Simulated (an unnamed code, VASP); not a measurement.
# AlH3 in VASP and in the unnamed code

```
Al H
1.0
     2.03533   -3.01368    0.00000
     2.03533    3.01368    0.00000
     0.00000    0.00000    3.41682
Al H
1 3
Direct
  0.00000 0.00000 0.50000
  0.71968 0.71968 0.00000
  0.28032 0.28032 0.00000
  0.50000 0.50000 0.50000
```

Alike in both runs: task single point; functional PBE; k mesh 6 × 6 × 6; occupations gaussian, width 0.1 eV; no spin polarisation.

|  | VASP | unnamed code |
| --- | --- | --- |
| version | VASP 6.6.1 | unnamed code |
| potentials or method | VASP PAW PBE potentials, release 64 (Al, H), cutoff 520 eV | scalar-relativistic, plane waves, PAW |
| valence electrons in the cell | 6 | 6 |

The unnamed code gave:

| Quantity | Value |
| --- | --- |
| gap on the k mesh at the Fermi level (eV) | none |
| pressure (GPa) | -11.1 |
| traceless stress, the component that is largest in VASP (GPa) | -6.14 |
| rms of the force components (eV/Å) | 0.232 |

Task: What did VASP give for the same quantities?

Result: gap on the k mesh at the Fermi level (eV): none; pressure (GPa): -11.2; traceless stress, the component that is largest in VASP (GPa): -6.11; rms of the force components (eV/Å): 0.232.

Atom by atom the forces differ by 0.000 eV/Å (rms over components). A gap of «none» marks a metal or a gap that the smearing closes.

Run times:

- unnamed code: 1.1 s of wall time on 1 thread of an Arm Neoverse V2, started by `dft run input.yaml --threads 1 --pin off --max-ram 2560MiB --backend cpu --events-out ev --progress --plain --runs-dir out`.

Each run was timed once on a host shared with other jobs, which can slow it. A run may also have computed things that aren't shown. The unnamed code was a development build.
